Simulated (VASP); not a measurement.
Wanted: the native input for a VASP 6.6.1 run.

| Quantity | Value |
| --- | --- |
| Task | single point |
| Functional | PBE |
| Potentials or basis | VASP PAW PBE potentials, release 64 (Nb_sv, Pd, Se) |
| Cutoff | 520 eV |
| k mesh | 6 × 6 × 2 |
| Occupations | gaussian, width 0.1 eV |
| Spin | no spin polarisation |
| Dipole correction | no |
| Further INCAR settings | ALGO = Normal; EDIFF = 1e-06; NBANDS = 32 |

The structure of NbPdSe4 lies in POSCAR:

```
NbPdSe4
1.0
    3.6228099587      0.0000000000      0.0000000000
   -1.8114049794      3.1374454573      0.0000000000
    0.0000000000      0.0000000000     13.1245367312
Nb Pd Se
1 1 4
Direct
    0.0000000000      0.0000000000      0.5000000000
    0.0000000000      0.0000000000      0.0000000000
    0.3333333333      0.6666666667      0.8950587586
    0.3333333333      0.6666666667      0.3779597404
    0.6666666667      0.3333333333      0.6220402596
    0.6666666667      0.3333333333      0.1049412414
```

The cell was generated, and may not be a known phase.

These files were run (other wordings do the same):

INCAR

```
SYSTEM = NbPdSe4
ALGO = Normal
EDIFF = 1E-6
ENCUT = 520
GGA = PE
ISIF = 2
ISMEAR = 0
LASPH = .True.
LCHARG = .True.
LELF = .True.
LREAL = .False.
LVHAR = .True.
LWAVE = .False.
NBANDS = 32
NELM = 80
PREC = Accurate
SIGMA = 0.1
```

KPOINTS

```
k-points
0
Gamma
  6 6 2
  0 0 0
```

Potentials or basis: VASP PAW PBE potentials, release 64 (Nb_sv, Pd, Se).

The run is started by

```sh
$ cat potpaw_PBE.64/Nb_sv/POTCAR potpaw_PBE.64/Pd/POTCAR potpaw_PBE.64/Se/POTCAR > POTCAR
$ mpirun -np 1 vasp_std > vasp.out
```

It gave:

```
Pressure               : 0.0 GPa
Largest force          : 0.010 eV/Å
Band gap on the k mesh : zero (an odd number of electrons rules out a gap without spin polarisation)
```

Caveat: this functional lacks dispersion, which binds layers or chains, so the pressure and a relaxed spacing across them are unreliable; an odd number of electrons without spin polarisation forces a metal; a magnetic or distorted state may lie lower.

Run time: 42 s on 1 thread of Intel(R) Xeon(R) 6975P-C (Granite Rapids), with other jobs on the host, peak memory 0.28 GiB.
